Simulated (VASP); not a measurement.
# HfSiO4 (P6/mmm) in VASP: further runs

HfSiO4 is run at these levels: PBE; tasks: single point, relaxation of cell and atoms.

All numbers are computed with VASP 6.6.1; they aren't measurements. Logs are shortened: lines on timing, memory, paths and dates and some standing lists are left out, and cuts for length are marked.

## 1. The cell of the first run

The structure is hexagonal, space group P6/mmm (No. 191). Conventional cell: a = 3.143 Å, b = 3.143 Å, c = 6.980 Å, α = 90.00°, β = 90.00°, γ = 120.00°. Hf (site symmetry 6/mmm) has 12 O at 2.60 Å and 6 Hf at 3.14 Å and 2 Si at 3.49 Å within 3.5 Å. Si (site symmetry 6/mmm) has 12 O at 2.44 Å and 6 Si at 3.14 Å within 3.2 Å. Within 2.6 Å of O (site symmetry 3m) lie 3 O at 1.81 Å and 3 Si at 2.44 Å and 3 Hf at 2.60 Å.

The cell was generated, and may not be a known phase.

## 2. Single point, PBE

Contents of INCAR:

```
PREC     = Accurate       # precision mode
ENCUT    = 520            # plane-wave cutoff, eV
EDIFF    = 1E-6           # SCF threshold, eV
ISMEAR   = 0              # smearing method
SIGMA    = 0.1            # smearing width, eV
LREAL    = False          # projectors in reciprocal space
LASPH    = True           # aspherical terms in the spheres
NELM     = 80             # most SCF steps
ALGO     = Normal         # electronic algorithm
ISIF     = 2              # what is computed and relaxed
LWAVE    = False          # write WAVECAR
LCHARG   = True           # write CHGCAR
GGA      = PE             # functional
LELF     = True           # ELF
LVHAR    = True         
NBANDS   = 28             # bands
```

Contents of KPOINTS:

```
Automatic mesh
0
Gamma
  6 6 4
```

Contents of POSCAR:

```
HfSiO4
1.0
    3.1434903500      0.0000000000      0.0000000000
   -1.5717451800      2.7223425000      0.0000000000
    0.0000000000      0.0000000000      6.9798848100
Hf Si O
1 1 4
Direct
    0.0000000000      0.0000000000      0.5000000000
    0.0000000000      0.0000000000      0.0000000000
    0.6666666700      0.3333333300      0.2336920100
    0.3333333300      0.6666666700      0.7663079900
    0.3333333300      0.6666666700      0.2336920100
    0.6666666700      0.3333333300      0.7663079900
```

Potentials or basis: VASP PAW PBE potentials, release 64 (Hf_pv, Si, O).

Command:

```console
> cat potpaw_PBE.64/Hf_pv/POTCAR potpaw_PBE.64/Si/POTCAR potpaw_PBE.64/O/POTCAR > POTCAR
> mpirun -np 1 vasp_std > vasp.out
```

OUTCAR:

```text
PREC = Accurate
   ENCUT = 520
   EDIFF = 1E-6
   ISMEAR = 0
   LREAL = False
   LASPH = True
   NELM = 80
   ISIF = 2
   GGA = PE

 ion  position               nearest neighbor table
   1  0.000  0.000  0.500-   3 2.60   4 2.60   5 2.60   6 2.60   3 2.60   6 2.60   4 2.60   5 2.60
                             3 2.60   6 2.60   4 2.60   5 2.60   2 3.49   2 3.49
   2  0.000  0.000  0.000-   3 2.44   4 2.44   5 2.44   6 2.44   3 2.44   6 2.44   4 2.44   5 2.44
                             3 2.44   6 2.44   4 2.44   5 2.44   1 3.49   1 3.49
   3  0.667  0.333  0.234-   5 1.81   5 1.81   5 1.81   2 2.44   2 2.44   2 2.44   1 2.60   1 2.60
                             1 2.60
   4  0.333  0.667  0.766-   6 1.81   6 1.81   6 1.81   2 2.44   2 2.44   2 2.44   1 2.60   1 2.60
                             1 2.60
   5  0.333  0.667  0.234-   3 1.81   3 1.81   3 1.81   2 2.44   2 2.44   2 2.44   1 2.60   1 2.60
                             1 2.60
   6  0.667  0.333  0.766-   4 1.81   4 1.81   4 1.81   2 2.44   2 2.44   2 2.44   1 2.60   1 2.60
                             1 2.60

  LATTYP: Found a hexagonal cell.
 ALAT       =     3.1434903500
 C/A-ratio  =     2.2204250794

  Lattice vectors:

 A1 = (   3.1434903500,   0.0000000000,   0.0000000000)
 A2 = (  -1.5717451800,   2.7223425000,   0.0000000000)
 A3 = (   0.0000000000,   0.0000000000,   6.9798848100)

Analysis of symmetry for initial positions (statically):
=====================================================================
 Subroutine PRICEL returns:
 Original cell was already a primitive cell.

 Routine SETGRP: Setting up the symmetry group for a
 hexagonal supercell.

 Subroutine GETGRP returns: Found 24 space group operations
 (whereof 24 operations were pure point group operations)
 out of a pool of 24 trial point group operations.

The static configuration has the point symmetry D_6h.

Analysis of symmetry for dynamics (positions and initial velocities):
=====================================================================
 Subroutine PRICEL returns:
 Original cell was already a primitive cell.

 Routine SETGRP: Setting up the symmetry group for a
 hexagonal supercell.

 Subroutine GETGRP returns: Found 24 space group operations
 (whereof 24 operations were pure point group operations)
 out of a pool of 24 trial point group operations.

The dynamic configuration has the point symmetry D_6h.

[... 103 lines left out ...]
   LREAL  =      F    real-space projection
   EDIFFG = 0.1E-04   stopping-criterion for IOM
   NSW    =      0    number of steps for IOM
   IBRION =     -1    ionic relax: 0-MD 1-quasi-New 2-CG
   NFREE  =      0    steps in history (QN), initial steepest desc. (CG)
   ISIF   =      2    stress and relaxation
   ISYM   =      2    0-nonsym 1-usesym 2-fastsym
   POTIM  = 0.5000    time-step for ionic-motion
   TEBEG  =    0.0;   TEEND  =   0.0 temperature during run
   PSTRESS=    0.0 pullay stress
   NELECT =      38.0000    total number of electrons
   NUPDOWN=      -1.0000    fix difference up-down
   EMIN   =  10.00;   EMAX   =-10.00  energy-range for DOS
   EFERMI =   0.00;   METHOD = LEGACY
   ISMEAR =     0;   SIGMA  =   0.10  broadening in eV -4-tet -1-fermi 0-gaus
   EFERMI_NEDOS =   21; number of points for ismear=-14 and -15
   IALGO  =     38    algorithm
   IMIX   =      4    mixing-type and parameters
     AMIX     =   0.40;   BMIX     =  1.00
     AMIX_MAG =   1.60;   BMIX_MAG =  1.00
  volume/ion in A,a.u.               =       9.96        67.18
  Fermi-wavevector in a.u.,A,eV,Ry     =   1.407997  2.660728 26.972935  1.982455
  Thomas-Fermi vector in A             =   2.530199
   LORBIT       =      0    0 simple, 1 ext, 2 COOP (PROOUT), +10 PAW based schemes
   GGA     = PE    functional components
   LHFCALC =     F    Hartree Fock is set to
   AEXX    =    0.0000 exact exchange contribution
   IVDW    =     0    specifies the selected vdW correction
   LEPSILON=     F    determine dielectric tensor
   LRPA    =     F    only Hartree local field effects (RPA)
 non-spin polarized calculation
 Gauss-broadening in eV      SIGMA  =   0.10
  energy-cutoff  :      520.00
  volume of cell :       59.73
 maximum number of plane-waves:      1626
 NGX is ok and might be reduce to    24
   NGX = 11   NGY = 11   NGZ = 25

 number of electron      37.9999986 magnetization

 Free energy of the ion-electron system (eV)
  ---------------------------------------------------
  ext. energy  EPLUGINS =         0.00000000
  ---------------------------------------------------
  free energy    TOTEN  =       -31.21508644 eV

  energy without entropy =      -31.20193084  energy(sigma->0) =      -31.20850864

 E-fermi :   7.8485     XC(G=0): -12.1714

 val. band max:        7.8243535871   @ k =   0.1667   0.0000   0.0000
 cond. band min:       7.8699572375   @ k =   0.1667   0.1667   0.2500
 fundamental gap:      0.0456036504
 Fermi energy:         7.8485006610

 k-point     1 :       0.0000    0.0000    0.0000
  band No.  band energies     occupation
      1     -24.4035      2.00000
      2     -24.0017      2.00000
      3     -24.0017      2.00000
      4     -15.3966      2.00000
      5     -14.9182      2.00000
      6      -7.0621      2.00000
[... 640 lines left out ...]
     27      11.6387      0.00000
     28      11.6387      0.00000

------------------------ aborting loop because EDIFF is reached ----------------------------------------

  FORCE on cell =-STRESS in cart. coord.  units (eV):
  Direction    XX          YY          ZZ          XY          YZ          ZX
  --------------------------------------------------------------------------------------
  -------------------------------------------------------------------------------------
  Total       21.7586250     21.7586250     -9.1680045     -0.0000000      0.0000000      0.0000000
  in kB      583.6317082    583.6317084   -245.9134325     -0.0000011      0.0000000      0.0000000
  external PRESSURE =     307.1166613 kB  Pullay stress =       0.0000000 kB

 VOLUME and BASIS-vectors are now :
 -----------------------------------------------------------------------------
  energy-cutoff  :      520.00
  volume of cell :       59.73
      direct lattice vectors                 reciprocal lattice vectors
     3.143490350  0.000000000  0.000000000     0.318117725  0.183665355  0.000000000
    -1.571745180  2.722342500  0.000000000     0.000000000  0.367330709  0.000000000
     0.000000000  0.000000000  6.979884810     0.000000000  0.000000000  0.143268840

 POSITION                                       TOTAL-FORCE (eV/Angst)
 -----------------------------------------------------------------------------------
      0.00000      0.00000      3.48994        -0.000000     -0.000000      0.000000
      0.00000      0.00000      0.00000        -0.000000     -0.000000      0.000000
      1.57175      0.90745      1.63114        -0.000000      0.000000      0.909486
     -0.00000      1.81490      5.34874         0.000000      0.000000     -0.909486
     -0.00000      1.81490      1.63114         0.000000     -0.000000      0.909486
      1.57175      0.90745      5.34874         0.000000     -0.000000     -0.909486
 -----------------------------------------------------------------------------------
    total drift:                                0.000000     -0.000000     -0.000000

  FREE ENERGIE OF THE ION-ELECTRON SYSTEM (eV)
  ---------------------------------------------------
  free  energy   TOTEN  =       -31.2150864404 eV

  energy  without entropy=      -31.2019308387  energy(sigma->0) =      -31.20850864
```

It took 18 s on 1 thread of Intel Xeon 6975P-C (Granite Rapids), shared host; peak memory 0.19 GiB.

What came out:

| Item | Value |
| --- | --- |
| Free energy | -31.2151 eV |
| Pressure | 30.7 GPa |
| Largest force | 0.909 eV/Å |
| Band gap on the k mesh | zero (bands 19 and 20 overlap by 2.92 eV) |

Forces in eV/Å, atoms in the order of the input:
```
Hf   0.000  0.000  0.000
Si   0.000  0.000  0.000
O    0.000  0.000  0.909
O    0.000  0.000 -0.909
O    0.000  0.000  0.909
O    0.000  0.000 -0.909
```

Stress tensor (GPa, compression positive):
```
 58.36   0.00   0.00
  0.00  58.36   0.00
  0.00   0.00 -24.59
```

Levels at points of the mesh, in eV from the Fermi level:
| k point | band 15 | band 16 | band 17 | band 18 | band 19 | band 20 | band 21 | band 22 | band 23 | band 24 |
| --- | --- | --- | --- | --- | --- | --- | --- | --- | --- | --- |
| (0.00, 0.00, 0.00) | -2.03 | -1.78 | -1.78 | -1.54 | -1.52 | -1.52 | -1.29 | 0.69 | 0.69 | 3.44 |
| (0.50, 0.00, 0.00) | -3.73 | -2.69 | -0.25 | -0.16 | -0.13 | 1.01 | 1.28 | 1.44 | 2.98 | 3.14 |
| (0.00, 0.00, 0.50) | -2.58 | -2.02 | -2.02 | -1.84 | -1.73 | -1.21 | -1.21 | 0.72 | 0.72 | 1.66 |
| (0.50, 0.00, 0.50) | -4.86 | -1.48 | -0.67 | -0.44 | -0.04 | 0.86 | 1.32 | 1.40 | 2.40 | 3.34 |

Caveat: the k points lie up to 0.38 Å⁻¹ apart, too coarse for converged energies and pressures of a metal; spin-orbit coupling is left out, which moves the levels of the heavy elements.

## 3. Single point, PBE

This run uses another cell than the first one, of 10.45 Å³/atom.

Contents of INCAR:

```
SYSTEM = HfSiO4
ALGO = Normal
EDIFF = 1E-6
ENCUT = 520
GGA = PE
ISIF = 2
ISMEAR = 0
LASPH = .TRUE.
LCHARG = .FALSE.
LREAL = .FALSE.
LWAVE = .FALSE.
NBANDS = 28
NELM = 80
PREC = Accurate
SIGMA = 0.1
```

Contents of KPOINTS:

```
k-points
0
G
  6 6 4
  0 0 0
```

Contents of POSCAR:

```
HfSiO4
1.0
    3.6131631560      0.0000000033      0.0000000000
   -1.8065815809      3.1290910795      0.0000000000
    0.0000000000      0.0000000000      5.5477022456
Hf Si O
1 1 4
Direct
    0.0000000000      0.0000000000      0.5000000000
    0.0000000000      0.0000000000      0.0000000000
    0.6666666667      0.3333333333      0.2736770697
    0.3333333333      0.6666666667      0.7263229303
    0.3333333333      0.6666666667      0.2736770697
    0.6666666667      0.3333333333      0.7263229303
```

Potentials or basis: VASP PAW PBE potentials, release 64 (Hf_pv, Si, O).

Command:

```console
> cat potpaw_PBE.64/Hf_pv/POTCAR potpaw_PBE.64/Si/POTCAR potpaw_PBE.64/O/POTCAR > POTCAR
> mpirun -np 1 vasp_std > vasp.out
```

It took 19 s on 1 thread of Intel Xeon 6975P-C (Granite Rapids), shared host; peak memory 0.19 GiB.

It converged, with:

```
Free energy            : -38.6091 eV
Pressure               : -1.5 GPa
Largest force          : 0.051 eV/Å
Band gap on the k mesh : zero (bands 19 and 20 overlap by 1.61 eV)
```

Forces on the atoms (eV/Å):
```
Hf   0.000  0.000  0.000
Si   0.000  0.000  0.000
O    0.000  0.000  0.051
O    0.000  0.000 -0.051
O    0.000  0.000  0.051
O    0.000  0.000 -0.051
```

Levels at points of the mesh, in eV from the Fermi level:
| k point | band 15 | band 16 | band 17 | band 18 | band 19 | band 20 | band 21 | band 22 | band 23 | band 24 |
| --- | --- | --- | --- | --- | --- | --- | --- | --- | --- | --- |
| (0.00, 0.00, 0.00) | -2.29 | -2.29 | -2.05 | -1.51 | -1.51 | 0.02 | 1.75 | 2.50 | 4.04 | 4.04 |
| (0.50, 0.00, 0.00) | -1.61 | -0.90 | -0.89 | -0.78 | -0.36 | 0.69 | 2.87 | 3.22 | 3.47 | 3.72 |
| (0.00, 0.00, 0.50) | -2.68 | -1.56 | -0.98 | -0.98 | -0.59 | -0.55 | -0.34 | 4.30 | 4.30 | 4.97 |
| (0.50, 0.00, 0.50) | -2.27 | -1.02 | -0.72 | -0.67 | -0.30 | 0.61 | 0.61 | 3.67 | 3.83 | 5.11 |

Caveat: spin-orbit coupling is left out, which moves the levels of the heavy elements.

(Part 1 of 2 ends here.)

The gap in the log of VASP goes by the Fermi energy; the results here count the filled bands.